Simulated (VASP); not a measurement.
# Tl (I4/mmm) in VASP: electric field gradients with PBE

Aim: the electric field gradients of Tl with PBE.

Program: VASP 6.6.1. These are calculated values, not measurements. Logs are shortened: lines on timing, memory, paths and dates and some standing lists are left out, and cuts for length are marked.

### 1 The cell of the first run

Symmetry: I4/mmm, No. 139, tetragonal system. The conventional cell has a = 4.054 Å, b = 4.054 Å, c = 3.975 Å, α = 90.00°, β = 90.00°, γ = 90.00°. Tl (site symmetry 4/mmm) has 14 Tl at 3.49 to 4.05 Å within 4.6 Å.

### 2 Electric field gradients, PBE (x and y stretched by +2 %, z held)

Contents of INCAR:

```
SYSTEM = Tl
PREC = Accurate
ENCUT = 520
EDIFF = 1E-8
ISMEAR = -1
SIGMA = 0.05
LREAL = .FALSE.
LASPH = .TRUE.
NELM = 100
ALGO = Normal
ISIF = 2
LWAVE = .FALSE.
LCHARG = .FALSE.
GGA = PE
LEFG = .TRUE.
NBANDS = 12
```

Contents of KPOINTS:

```
Automatic mesh
0
G
  12 12 12
  0 0 0
```

Contents of POSCAR:

```
Tl
1.0
   -2.0271189134      2.0271189134      1.9873714837
    2.0271189134     -2.0271189134      1.9873714837
    2.0271189134      2.0271189134     -1.9873714837
Tl
1
Direct
    0.0000000000      0.0000000000      0.0000000000
```

Potentials or basis: VASP PAW PBE potentials, release 64 (Tl_d).

Started as:

```console
$ cat potpaw_PBE.64/Tl_d/POTCAR > POTCAR
$ mpirun -np 1 vasp_std > vasp.out
```

OUTCAR:

```text
SYSTEM = Tl
   PREC = Accurate
   ENCUT = 520
   EDIFF = 1E-8
   ISMEAR = -1
   LREAL = .FALSE.
   LASPH = .TRUE.
   NELM = 100
   ISIF = 2
   GGA = PE

 ion  position               nearest neighbor table
   1  0.000  0.000  0.000-

  LATTYP: Found a body centered tetragonal cell.
 ALAT       =     4.0542378268
 C/A-ratio  =     0.9803921569

  Lattice vectors:

 A1 = (  -2.0271189134,   2.0271189134,   1.9873714837)
 A2 = (   2.0271189134,  -2.0271189134,   1.9873714837)
 A3 = (   2.0271189134,   2.0271189134,  -1.9873714837)

Analysis of symmetry for initial positions (statically):
=====================================================================
 Subroutine PRICEL returns:
 Original cell was already a primitive cell.

 Routine SETGRP: Setting up the symmetry group for a
 body centered tetragonal supercell.

 Subroutine GETGRP returns: Found 16 space group operations
 (whereof 16 operations were pure point group operations)
 out of a pool of 16 trial point group operations.

The static configuration has the point symmetry D_4h.

Analysis of symmetry for dynamics (positions and initial velocities):
=====================================================================
 Subroutine PRICEL returns:
 Original cell was already a primitive cell.

 Routine SETGRP: Setting up the symmetry group for a
 body centered tetragonal supercell.

 Subroutine GETGRP returns: Found 16 space group operations
 (whereof 16 operations were pure point group operations)
 out of a pool of 16 trial point group operations.

The dynamic configuration has the point symmetry D_4h.

 Subroutine INISYM returns: Found 16 space group operations
 (whereof 16 operations are pure point group operations),
 and found     1 'primitive' translations

----------------------------------------------------------------------------------------

                                     Primitive cell

  volume of cell :      32.6661

  direct lattice vectors                    reciprocal lattice vectors
    -2.027118913  2.027118913  1.987371484     0.000000000  0.246655486  0.251588595
     2.027118913 -2.027118913  1.987371484     0.246655486  0.000000000  0.251588595
     2.027118913  2.027118913 -1.987371484     0.246655486  0.246655486  0.000000000

  length of vectors
     3.488275733  3.488275733  3.488275733     0.352329036  0.352329036  0.348823533

  position of ions in fractional coordinates (direct lattice)
     0.000000000  0.000000000  0.000000000

  ion indices of the primitive-cell ions
   primitive index   ion index
                 1           1

----------------------------------------------------------------------------------------

 KPOINTS: Automatic mesh

Automatic generation of k-mesh.
 Grid dimensions read from file:
 generate k-points for:   12   12   12

 Generating k-lattice:

  Cartesian coordinates                     Fractional coordinates (reciprocal lattice)
     0.000000000  0.020554624  0.020965716     0.083333333  0.000000000 -0.000000000
     0.020554624  0.000000000  0.020965716     0.000000000  0.083333333 -0.000000000
     0.020554624  0.020554624  0.000000000     0.000000000  0.000000000  0.083333333

  Length of vectors
     0.029360753  0.029360753  0.029068628

  Shift w.r.t. Gamma in fractional coordinates (k-lattice)
     0.000000000  0.000000000  0.000000000

 Subroutine IBZKPT returns following result:
 ===========================================

 Found    163 irreducible k-points:

 Following reciprocal coordinates:
            Coordinates               Weight
  0.000000  0.000000  0.000000      1.000000
  0.083333 -0.000000  0.000000      8.000000
  0.166667  0.000000 -0.000000      8.000000
  0.250000 -0.000000  0.000000      8.000000
  0.333333 -0.000000  0.000000      8.000000
  0.416667 -0.000000  0.000000      8.000000
[... 16 lines left out ...]
  0.500000  0.166667  0.000000     16.000000
 -0.416667  0.166667 -0.000000     16.000000
 [... further k-points ...]
   k-points           NKPTS =    163   k-points in BZ     NKDIM =    163   number of bands    NBANDS=     12
   number of dos      NEDOS =    301   number of ions     NIONS =      1
   total plane-waves  NPLWV =  21952
   dimension x,y,z NGX =    28 NGY =   28 NGZ =   28
   dimension x,y,z NGXF=    56 NGYF=   56 NGZF=   56
   ions per type =               1
   NGX,Y,Z   is equivalent  to a cutoff of  13.34, 13.34, 13.34 a.u.
   NGXF,Y,Z  is equivalent  to a cutoff of  26.69, 26.69, 26.69 a.u.
 SYSTEM =  Tl
   PREC   = accura    normal or accurate (medium, high low for compatibility)
   ISTART =      0    job   : 0-new  1-cont  2-samecut
   ICHARG =      2    charge: 1-file 2-atom 10-const
   ISPIN  =      1    spin polarized calculation?
   LNONCOLLINEAR =      F non collinear calculations
   LSORBIT =      F    spin-orbit coupling
   LASPH  =      T    aspherical Exc in radial PAW
   ENCUT  =  520.0 eV  38.22 Ry    6.18 a.u.   6.49  6.49  6.49*2*pi/ulx,y,z
   NELM   =    100;   NELMIN=  2; NELMDL= -5     # of ELM steps
   EDIFF  = 0.1E-07   stopping-criterion for ELM
   LREAL  =      F    real-space projection
   EDIFFG = 0.1E-06   stopping-criterion for IOM
   NSW    =      0    number of steps for IOM
   IBRION =     -1    ionic relax: 0-MD 1-quasi-New 2-CG
   NFREE  =      0    steps in history (QN), initial steepest desc. (CG)
   ISIF   =      2    stress and relaxation
   ISYM   =      2    0-nonsym 1-usesym 2-fastsym
   POTIM  = 0.5000    time-step for ionic-motion
   TEBEG  =    0.0;   TEEND  =   0.0 temperature during run
   PSTRESS=    0.0 pullay stress
   NELECT =      13.0000    total number of electrons
   NUPDOWN=      -1.0000    fix difference up-down
   EMIN   =  10.00;   EMAX   =-10.00  energy-range for DOS
   EFERMI =   0.00;   METHOD = LEGACY
   ISMEAR =    -1;   SIGMA  =   0.05  broadening in eV -4-tet -1-fermi 0-gaus
   EFERMI_NEDOS =   21; number of points for ismear=-14 and -15
   IALGO  =     38    algorithm
   IMIX   =      4    mixing-type and parameters
     AMIX     =   0.40;   BMIX     =  1.00
     AMIX_MAG =   1.60;   BMIX_MAG =  1.00
  volume/ion in A,a.u.               =      32.67       220.44
  Fermi-wavevector in a.u.,A,eV,Ry     =   1.204176  2.275563 19.729003  1.450041
  Thomas-Fermi vector in A             =   2.339909
   LORBIT       =      0    0 simple, 1 ext, 2 COOP (PROOUT), +10 PAW based schemes
   GGA     = PE    functional components
   LHFCALC =     F    Hartree Fock is set to
   AEXX    =    0.0000 exact exchange contribution
   IVDW    =     0    specifies the selected vdW correction
   LEPSILON=     F    determine dielectric tensor
   LRPA    =     F    only Hartree local field effects (RPA)
 non-spin polarized calculation
  energy-cutoff  :      520.00
  volume of cell :       32.67
 maximum number of plane-waves:       919
 NGX is ok and might be reduce to    28
   NGX = 13   NGY = 13   NGZ = 13

 number of electron      12.9999999 magnetization

 Free energy of the ion-electron system (eV)
  ---------------------------------------------------
  ext. energy  EPLUGINS =         0.00000000
  ---------------------------------------------------
  free energy    TOTEN  =        -2.21585413 eV

  energy without entropy =       -2.20866641  energy(sigma->0) =       -2.21226027

 E-fermi :   5.2325     XC(G=0):  -9.5440

 val. band max:        5.2322135152   @ k =  -0.3333   0.5000   0.2500
 cond. band min:       5.2343741057   @ k =   0.5000   0.2500   0.0833
 fundamental gap:      0.0021605905
 Fermi energy:         5.2325042516

 k-point     1 :       0.0000    0.0000    0.0000
  band No.  band energies     occupation
      1      -6.2613      2.00000
      2      -6.2425      2.00000
      3      -6.2425      2.00000
      4      -5.9473      2.00000
      5      -5.9290      2.00000
      6      -3.9326      2.00000
      7      14.7025      0.00000
      8      14.7025      0.00000
      9      14.8514      0.00000
     10      17.2140      0.00000
     11      17.2140      0.00000
     12      17.4276      0.00000

 k-point     2 :       0.0833   -0.0000    0.0000
  band No.  band energies     occupation
      1      -6.2624      2.00000
      2      -6.2357      2.00000
      3      -6.2176      2.00000
      4      -5.9496      2.00000
      5      -5.9355      2.00000
      6      -3.7927      2.00000
      7      13.3829      0.00000
      8      14.2219      0.00000
      9      14.5098      0.00000
     10      16.5737      0.00000
     11      16.9907      0.00000
     12      17.2650      0.00000

 k-point     3 :       0.1667    0.0000   -0.0000
  band No.  band energies     occupation
      1      -6.2850      2.00000
      2      -6.2264      2.00000
      3      -6.1287      2.00000
      4      -5.9642      2.00000
      5      -5.9406      2.00000
      6      -3.3675      2.00000
      7      10.8923      0.00000
      8      13.1971      0.00000
      9      13.8263      0.00000
     10      15.6998      0.00000
     11      16.5563      0.00000
     12      17.4774      0.00000
[... 286 lines left out ...]
 k-point    23 :       0.5000    0.1667    0.0000
  band No.  band energies     occupation
      1      -6.3411      2.00000
      2      -6.2368      2.00000
      3      -5.9716      2.00000
      4      -5.9626      2.00000
      5      -5.8236      2.00000
      6      -0.2281      2.00000
      7       4.4731      2.00000
      8       8.2077      0.00000
      9      11.3904      0.00000
     10      15.7384      0.00000
     11      18.7034      0.00000
     12      18.7612      0.00000

 k-point    24 :      -0.4167    0.1667   -0.0000
  band No.  band energies     occupation
      1      -6.3223      2.00000
      2      -6.2235      2.00000
      3      -5.9855      2.00000
      4      -5.9680      2.00000
      5      -5.8833      2.00000
      6      -1.3032      2.00000
      7       6.1541      0.00000
      8       8.8680      0.00000
      9      11.8123      0.00000
     10      15.9763      0.00000
     11      17.6896      0.00000
     12      18.9403      0.00000

 [... further k-points ...]

------------------------ aborting loop because EDIFF is reached ----------------------------------------

  FORCE on cell =-STRESS in cart. coord.  units (eV):
  Direction    XX          YY          ZZ          XY          YZ          ZX
  --------------------------------------------------------------------------------------
  -------------------------------------------------------------------------------------
  Total       -0.1864655     -0.1864655     -0.2404746      0.0000000      0.0000000      0.0000000
  in kB       -9.1455887     -9.1455887    -11.7945738      0.0000000      0.0000000      0.0000000
  external PRESSURE =     -10.0285838 kB  Pullay stress =       0.0000000 kB

 VOLUME and BASIS-vectors are now :
 -----------------------------------------------------------------------------
  energy-cutoff  :      520.00
  volume of cell :       32.67
      direct lattice vectors                 reciprocal lattice vectors
    -2.027118913  2.027118913  1.987371484     0.000000000  0.246655486  0.251588595
     2.027118913 -2.027118913  1.987371484     0.246655486  0.000000000  0.251588595
     2.027118913  2.027118913 -1.987371484     0.246655486  0.246655486  0.000000000

 POSITION                                       TOTAL-FORCE (eV/Angst)
 -----------------------------------------------------------------------------------
      0.00000      0.00000      0.00000         0.000000     -0.000000      0.000000
 -----------------------------------------------------------------------------------
    total drift:                               -0.000000     -0.000000     -0.000000

  FREE ENERGIE OF THE ION-ELECTRON SYSTEM (eV)
  ---------------------------------------------------
  free  energy   TOTEN  =        -2.2158541262 eV

  energy  without entropy=       -2.2086664147  energy(sigma->0) =       -2.21226027

 Electric field gradients (V/A^2)
---------------------------------------------------------------------
 ion       V_xx      V_yy      V_zz      V_xy      V_xz      V_yz
---------------------------------------------------------------------
   1       0.118     0.118    -0.236    -0.001    -0.001    -0.001
---------------------------------------------------------------------

 Electric field gradients after diagonalization (V/A^2)
 (convention: |V_zz| > |V_xx| > |V_yy|)
----------------------------------------------------------------------
 ion       V_xx      V_yy      V_zz     asymmetry (V_yy - V_xx)/ V_zz
----------------------------------------------------------------------
   1       0.119     0.117    -0.236       0.007
----------------------------------------------------------------------

           NMR quadrupolar parameters

 Cq : quadrupolar parameter    Cq=e*Q*V_zz/h
 eta: asymmetry parameters     (V_yy - V_xx)/ V_zz
 Q  : nuclear electric quadrupole moment in mb (millibarn)
----------------------------------------------------------------------
 ion       Cq(MHz)       eta       Q (mb)
----------------------------------------------------------------------
   1      -0.001       0.007       1.000
----------------------------------------------------------------------
```

Wall time 25 s (1 thread of Intel Xeon Platinum 8488C (Sapphire Rapids), shared host); peak memory 0.2 GiB.

What came out:

```yaml
Free_energy: -2.2159 eV
Pressure: -1.0 GPa
Band_gap_on_the_k_mesh: zero (an odd number of electrons rules out a gap without spin polarisation)
Largest_electric_field_gradient_by_atom: Tl -0.24 V/Å²
```

Caveat: the cell differs from its parent crystal (x and y stretched by +2 %, z held); without QUAD_EFG the Cq values of the log hold for a quadrupole moment of 1 mb, not for the nuclei; spin-orbit coupling is left out, which moves the levels of the heavy elements.
